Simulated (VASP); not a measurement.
# FeGe (P6/mmm) in VASP: single point with PBE

Aim: the single point of FeGe with PBE.

Program: VASP 6.6.1. These are calculated values, not measurements. Logs are shortened: lines on timing, memory, paths and dates and some standing lists are left out, and cuts for length are marked.

## 1. The cell of the first run

Symmetry: P6/mmm, No. 191, hexagonal system. The conventional cell has a = 4.958 Å, b = 4.958 Å, c = 4.058 Å, α = 90.00°, β = 90.00°, γ = 120.00°. Fe (site symmetry mmm) has 6 Ge at 2.48 Å and 4 Fe at 2.48 Å within 3.3 Å. Within 3.3 Å of Ge (site symmetry 6/mmm) lie 6 Fe at 2.48 Å. Within 3.3 Å of Ge (site symmetry -6m2) lie 6 Fe at 2.48 Å and 3 Ge at 2.86 Å.

## 2. Single point, PBE

The input, INCAR:

```
  ALGO = Normal
  EDIFF = 1E-6
  ENCUT = 600
  GGA = PE
  GGA_COMPAT = False
  ISIF = 2
  ISMEAR = 0
  LASPH = True
  LCHARG = True
  LELF = True
  LREAL = False
  LVHAR = True
  LWAVE = False
  NBANDS = 42
  NELM = 120
  PREC = Accurate
  SIGMA = 0.05
```

The input, KPOINTS:

```
k-points
0
Gamma
  10 10 10
```

The input, POSCAR:

```
FeGe
1.0
    4.9576260621      0.0000000000      0.0000000000
   -2.4788130311      4.2934301123      0.0000000000
    0.0000000000      0.0000000000      4.0582041146
Fe Ge
3 3
Direct
    0.5000000000      0.0000000000      0.0000000000
    0.5000000000      0.5000000000      0.0000000000
    0.0000000000      0.5000000000      0.0000000000
    0.0000000000      0.0000000000      0.0000000000
    0.3333333333      0.6666666667      0.5000000000
    0.6666666667      0.3333333333      0.5000000000
```

Potentials or basis: VASP PAW PBE potentials, release 64 (Fe, Ge_d).

The run is started by

```sh
> cat potpaw_PBE.64/Fe/POTCAR potpaw_PBE.64/Ge_d/POTCAR > POTCAR
> mpirun -np 1 vasp_std > vasp.out
```

OUTCAR:

```text
EDIFF = 1E-6
   ENCUT = 600
   GGA = PE
   ISIF = 2
   ISMEAR = 0
   LASPH = True
   LREAL = False
   NELM = 120
   PREC = Accurate

 ion  position               nearest neighbor table
   1  0.500  0.000  0.000-   4 2.48   4 2.48   3 2.48   3 2.48   2 2.48   2 2.48   6 2.48   5 2.48
                             6 2.48   5 2.48
   2  0.500  0.500  0.000-   3 2.48   3 2.48   4 2.48   4 2.48   1 2.48   1 2.48   6 2.48   5 2.48
                             6 2.48   5 2.48
   3  0.000  0.500  0.000-   2 2.48   2 2.48   1 2.48   1 2.48   4 2.48   4 2.48   6 2.48   5 2.48
                             6 2.48   5 2.48
   4  0.000  0.000  0.000-   1 2.48   1 2.48   2 2.48   2 2.48   3 2.48   3 2.48
   5  0.333  0.667  0.500-   3 2.48   3 2.48   1 2.48   1 2.48   2 2.48   2 2.48   6 2.86   6 2.86
                             6 2.86
   6  0.667  0.333  0.500-   3 2.48   3 2.48   1 2.48   1 2.48   2 2.48   2 2.48   5 2.86   5 2.86
                             5 2.86

  LATTYP: Found a hexagonal cell.
 ALAT       =     4.9576260621
 C/A-ratio  =     0.8185780984

  Lattice vectors:

 A1 = (   4.9576260621,   0.0000000000,   0.0000000000)
 A2 = (  -2.4788130311,   4.2934301123,   0.0000000000)
 A3 = (   0.0000000000,   0.0000000000,   4.0582041146)

Analysis of symmetry for initial positions (statically):
=====================================================================
 Subroutine PRICEL returns:
 Original cell was already a primitive cell.

 Routine SETGRP: Setting up the symmetry group for a
 hexagonal supercell.

 Subroutine GETGRP returns: Found 24 space group operations
 (whereof 24 operations were pure point group operations)
 out of a pool of 24 trial point group operations.

The static configuration has the point symmetry D_6h.

Analysis of symmetry for dynamics (positions and initial velocities):
=====================================================================
 Subroutine PRICEL returns:
 Original cell was already a primitive cell.

 Routine SETGRP: Setting up the symmetry group for a
 hexagonal supercell.

 Subroutine GETGRP returns: Found 24 space group operations
 (whereof 24 operations were pure point group operations)
 out of a pool of 24 trial point group operations.

The dynamic configuration has the point symmetry D_6h.

 Subroutine INISYM returns: Found 24 space group operations
 (whereof 24 operations are pure point group operations),
 and found     1 'primitive' translations

----------------------------------------------------------------------------------------

                                     Primitive cell

  volume of cell :      86.3798

  direct lattice vectors                    reciprocal lattice vectors
     4.957626062  0.000000000  0.000000000     0.201709445  0.116457002  0.000000000
    -2.478813031  4.293430112  0.000000000     0.000000000  0.232914004  0.000000000
     0.000000000  0.000000000  4.058204115     0.000000000  0.000000000  0.246414417

  length of vectors
     4.957626062  4.957626062  4.058204115     0.232914004  0.232914004  0.246414417

  position of ions in fractional coordinates (direct lattice)
     0.500000000  0.000000000  0.000000000
     0.500000000  0.500000000  0.000000000
     0.000000000  0.500000000  0.000000000
     0.000000000  0.000000000  0.000000000
     0.333333333  0.666666667  0.500000000
     0.666666667  0.333333333  0.500000000

  ion indices of the primitive-cell ions
   primitive index   ion index
                 1           1
                 2           2
                 3           3
                 4           4
                 5           5
                 6           6

----------------------------------------------------------------------------------------

 KPOINTS: k-points

Automatic generation of k-mesh.
 Grid dimensions read from file:
 generate k-points for:   10   10   10

 Generating k-lattice:

  Cartesian coordinates                     Fractional coordinates (reciprocal lattice)
     0.020170944  0.011645700  0.000000000     0.100000000 -0.000000000  0.000000000
     0.000000000  0.023291400  0.000000000     0.000000000  0.100000000  0.000000000
     0.000000000  0.000000000  0.024641442     0.000000000  0.000000000  0.100000000

  Length of vectors
     0.023291400  0.023291400  0.024641442

  Shift w.r.t. Gamma in fractional coordinates (k-lattice)
     0.000000000  0.000000000  0.000000000

 Subroutine IBZKPT returns following result:
 ===========================================

 Found     84 irreducible k-points:

 Following reciprocal coordinates:
            Coordinates               Weight
  0.000000  0.000000  0.000000      1.000000
  0.100000 -0.000000  0.000000      6.000000
  0.200000 -0.000000  0.000000      6.000000
  0.300000 -0.000000  0.000000      6.000000
  0.400000  0.000000  0.000000      6.000000
  0.500000  0.000000  0.000000      3.000000
[... 16 lines left out ...]
  0.300000  0.100000  0.100000     24.000000
  0.400000  0.100000  0.100000     24.000000
 [... further k-points ...]
   k-points           NKPTS =     84   k-points in BZ     NKDIM =     84   number of bands    NBANDS=     42
   number of dos      NEDOS =    301   number of ions     NIONS =      6
   total plane-waves  NPLWV =  51200
   dimension x,y,z NGX =    40 NGY =   40 NGZ =   32
   dimension x,y,z NGXF=    80 NGYF=   80 NGZF=   64
   ions per type =               3   3
   NGX,Y,Z   is equivalent  to a cutoff of  13.41, 13.41, 13.11 a.u.
   NGXF,Y,Z  is equivalent  to a cutoff of  26.83, 26.83, 26.22 a.u.
 SYSTEM =  unknown system
   PREC   = accura    normal or accurate (medium, high low for compatibility)
   ISTART =      0    job   : 0-new  1-cont  2-samecut
   ICHARG =      2    charge: 1-file 2-atom 10-const
   ISPIN  =      1    spin polarized calculation?
   LNONCOLLINEAR =      F non collinear calculations
   LSORBIT =      F    spin-orbit coupling
   LASPH  =      T    aspherical Exc in radial PAW
   ENCUT  =  600.0 eV  44.10 Ry    6.64 a.u.   9.90  9.90  8.11*2*pi/ulx,y,z
   NELM   =    120;   NELMIN=  2; NELMDL= -5     # of ELM steps
   EDIFF  = 0.1E-05   stopping-criterion for ELM
   LREAL  =      F    real-space projection
[... 7 lines left out ...]
   TEBEG  =    0.0;   TEEND  =   0.0 temperature during run
   PSTRESS=    0.0 pullay stress
   NELECT =      66.0000    total number of electrons
   NUPDOWN=      -1.0000    fix difference up-down
   EMIN   =  10.00;   EMAX   =-10.00  energy-range for DOS
   EFERMI =   0.00;   METHOD = LEGACY
   ISMEAR =     0;   SIGMA  =   0.05  broadening in eV -4-tet -1-fermi 0-gaus
   EFERMI_NEDOS =   21; number of points for ismear=-14 and -15
   IALGO  =     38    algorithm
   IMIX   =      4    mixing-type and parameters
     AMIX     =   0.40;   BMIX     =  1.00
     AMIX_MAG =   1.60;   BMIX_MAG =  1.00
  volume/ion in A,a.u.               =      14.40        97.15
  Fermi-wavevector in a.u.,A,eV,Ry     =   1.496645  2.828249 30.476318  2.239946
  Thomas-Fermi vector in A             =   2.608635
   LORBIT       =      0    0 simple, 1 ext, 2 COOP (PROOUT), +10 PAW based schemes
   GGA     = PE    functional components
   LHFCALC =     F    Hartree Fock is set to
   AEXX    =    0.0000 exact exchange contribution
   IVDW    =     0    specifies the selected vdW correction
   LEPSILON=     F    determine dielectric tensor
   LRPA    =     F    only Hartree local field effects (RPA)
 non-spin polarized calculation
 Gauss-broadening in eV      SIGMA  =   0.05
  energy-cutoff  :      600.00
  volume of cell :       86.38
 maximum number of plane-waves:      2916
 NGX is ok and might be reduce to    40
   NGX = 19   NGY = 19   NGZ = 17

 number of electron      65.9999964 magnetization

 Free energy of the ion-electron system (eV)
  ---------------------------------------------------
  ext. energy  EPLUGINS =         0.00000000
  ---------------------------------------------------
  free energy    TOTEN  =       -38.29780296 eV

  energy without entropy =      -38.27277624  energy(sigma->0) =      -38.28528960

 E-fermi :   6.7533     XC(G=0): -12.0820

 val. band max:        6.7521904256   @ k =   0.3000   0.1000   0.0000
 cond. band min:       6.7574583753   @ k =   0.1000   0.1000   0.0000
 fundamental gap:      0.0052679497
 Fermi energy:         6.7533168998

 k-point     1 :       0.0000    0.0000    0.0000
  band No.  band energies     occupation
      1     -18.0357      2.00000
      2     -17.9542      2.00000
      3     -17.9542      2.00000
      4     -17.8569      2.00000
      5     -17.8569      2.00000
      6     -17.8120      2.00000
[... 34 lines left out ...]
     41      11.3185      0.00000
     42      11.3185      0.00000

 k-point     2 :       0.1000   -0.0000    0.0000
  band No.  band energies     occupation
      1     -18.0354      2.00000
      2     -17.9542      2.00000
      3     -17.9541      2.00000
      4     -17.8600      2.00000
      5     -17.8582      2.00000
      6     -17.8131      2.00000
[... 34 lines left out ...]
     41      11.0639      0.00000
     42      11.3719      0.00000

 k-point     3 :       0.2000   -0.0000    0.0000
  band No.  band energies     occupation
      1     -18.0346      2.00000
      2     -17.9543      2.00000
      3     -17.9538      2.00000
      4     -17.8666      2.00000
      5     -17.8618      2.00000
      6     -17.8145      2.00000
[... 34 lines left out ...]
     41      10.9628      0.00000
     42      11.4835      0.00000

 k-point     4 :       0.3000   -0.0000    0.0000
  band No.  band energies     occupation
      1     -18.0337      2.00000
      2     -17.9544      2.00000
      3     -17.9533      2.00000
      4     -17.8732      2.00000
      5     -17.8661      2.00000
      6     -17.8148      2.00000
[... 844 lines left out ...]
     41      10.7277      0.00000
     42      11.6338      0.00000

 k-point    23 :       0.3000    0.1000    0.1000
  band No.  band energies     occupation
      1     -18.0328      2.00000
      2     -17.9544      2.00000
      3     -17.9533      2.00000
      4     -17.8795      2.00000
      5     -17.8633      2.00000
      6     -17.8190      2.00000
[... 34 lines left out ...]
     41      10.5266      0.00000
     42      11.6414      0.00000

 k-point    24 :       0.4000    0.1000    0.1000
  band No.  band energies     occupation
      1     -18.0322      2.00000
      2     -17.9544      2.00000
      3     -17.9530      2.00000
      4     -17.8831      2.00000
      5     -17.8646      2.00000
      6     -17.8195      2.00000
[... 34 lines left out ...]
     41      11.0321      0.00000
     42      11.6543      0.00000

 [... further k-points ...]

------------------------ aborting loop because EDIFF is reached ----------------------------------------

  FORCE on cell =-STRESS in cart. coord.  units (eV):
  Direction    XX          YY          ZZ          XY          YZ          ZX
  --------------------------------------------------------------------------------------
  -------------------------------------------------------------------------------------
  Total        0.1039084      0.1039084     -4.7177266     -0.0000000     -0.0000000     -0.0000000
  in kB        1.9273003      1.9273003    -87.5046845     -0.0000000     -0.0000000     -0.0000000
  external PRESSURE =     -27.8833613 kB  Pullay stress =       0.0000000 kB

 VOLUME and BASIS-vectors are now :
 -----------------------------------------------------------------------------
  energy-cutoff  :      600.00
  volume of cell :       86.38
      direct lattice vectors                 reciprocal lattice vectors
     4.957626062  0.000000000  0.000000000     0.201709445  0.116457002  0.000000000
    -2.478813031  4.293430112  0.000000000     0.000000000  0.232914004  0.000000000
     0.000000000  0.000000000  4.058204115     0.000000000  0.000000000  0.246414417

 POSITION                                       TOTAL-FORCE (eV/Angst)
 -----------------------------------------------------------------------------------
      2.47881      0.00000      0.00000        -0.000000      0.000000     -0.000000
      1.23941      2.14672      0.00000        -0.000000      0.000000     -0.000000
     -1.23941      2.14672      0.00000        -0.000000      0.000000     -0.000000
      0.00000      0.00000      0.00000        -0.000000      0.000000     -0.000000
     -0.00000      2.86229      2.02910        -0.000000     -0.000000     -0.000000
      2.47881      1.43114      2.02910         0.000000      0.000000      0.000000
 -----------------------------------------------------------------------------------
    total drift:                               -0.000000      0.000000     -0.000000

  FREE ENERGIE OF THE ION-ELECTRON SYSTEM (eV)
  ---------------------------------------------------
  free  energy   TOTEN  =       -38.2978029616 eV

  energy  without entropy=      -38.2727762446  energy(sigma->0) =      -38.28528960
```

Run time: 9.6 min. Hardware: 1 thread of Oxide Virtual Turin-like, shared host; peak memory 0.39 GiB.

Results:

* Free energy: -38.2978 eV
* Pressure: -2.8 GPa
* Band gap on the k mesh: zero (bands 33 and 34 overlap by 0.57 eV)

Levels at points of the mesh, in eV from the Fermi level:
| k point | band 30 | band 31 | band 32 | band 33 | band 34 | band 35 | band 36 | band 37 |
| --- | --- | --- | --- | --- | --- | --- | --- | --- |
| (0.00, 0.00, 0.00) | -0.21 | -0.21 | -0.02 | 0.05 | 0.05 | 0.81 | 1.22 | 2.14 |
| (0.50, 0.00, 0.00) | -0.78 | -0.66 | -0.13 | 0.03 | 1.33 | 1.44 | 1.52 | 2.11 |
| (0.00, 0.00, 0.50) | -0.67 | -0.67 | -0.25 | -0.16 | -0.16 | -0.07 | -0.04 | -0.04 |
| (0.50, 0.00, 0.50) | -1.09 | -0.69 | -0.66 | -0.22 | -0.12 | -0.04 | 0.06 | 0.80 |

Caveat: the stress differs along the axes, from -9 to 0 GPa; the run has no spin polarisation.
